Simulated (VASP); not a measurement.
Set up this calculation in VASP 6.6.1, as the native input.

```
Task                   : single point
Functional             : PBE
Potentials or basis    : VASP PAW PBE potentials, release 64 (Ca_sv, F)
Cutoff                 : 600 eV
k mesh                 : 4 × 4 × 4
Occupations            : gaussian, width 0.01 eV
Spin                   : no spin polarisation
Dipole correction      : no
Further INCAR settings : ALGO = Normal; EDIFF = 1e-06; NBANDS = 19
```

The structure of CaF2 lies in POSCAR:

```
CaF2
1.0
    0.0000000000      2.8011807631      2.6778178942
    2.8011807631      0.0000000000      2.6778178942
    2.8011807631      2.8011807631      0.0000000000
Ca F
1 2
Direct
    0.0000000000      0.0000000000      0.0000000000
    0.2500000000      0.2500000000      0.2500000000
    0.7500000000      0.7500000000      0.7500000000
```

This cell differs from its parent crystal: epitaxial xy strain +3.0%.

These files were run (other wordings do the same):

INCAR

```
SYSTEM = CaF2
PREC = Accurate ; ENCUT = 600
EDIFF = 1E-6 ; ISMEAR = 0
SIGMA = 0.01 ; LREAL = .FALSE.
LASPH = .TRUE. ; NELM = 120
ALGO = Normal ; ISIF = 2
LWAVE = .FALSE. ; LCHARG = .FALSE.
GGA = PE ; NBANDS = 19
GGA_COMPAT = .FALSE.
```

KPOINTS

```
regular mesh
0
G
  4 4 4
  0 0 0
```

Potentials or basis: VASP PAW PBE potentials, release 64 (Ca_sv, F).

The run is started by

```sh
$ cat potpaw_PBE.64/Ca_sv/POTCAR potpaw_PBE.64/F/POTCAR > POTCAR
$ mpirun -np 1 vasp_std > vasp.out
```

Results of the run:

```
Pressure               : -0.1 GPa
Band gap on the k mesh : 6.89 eV (least direct gap 7.10 eV)
```

Caveat: the k points lie up to 0.49 Å⁻¹ apart; the cell differs from its parent crystal (epitaxial xy strain +3.0%).

It took 15 s on 1 thread of Intel Xeon 8259CL, on a shared host, peak memory 0.18 GiB.
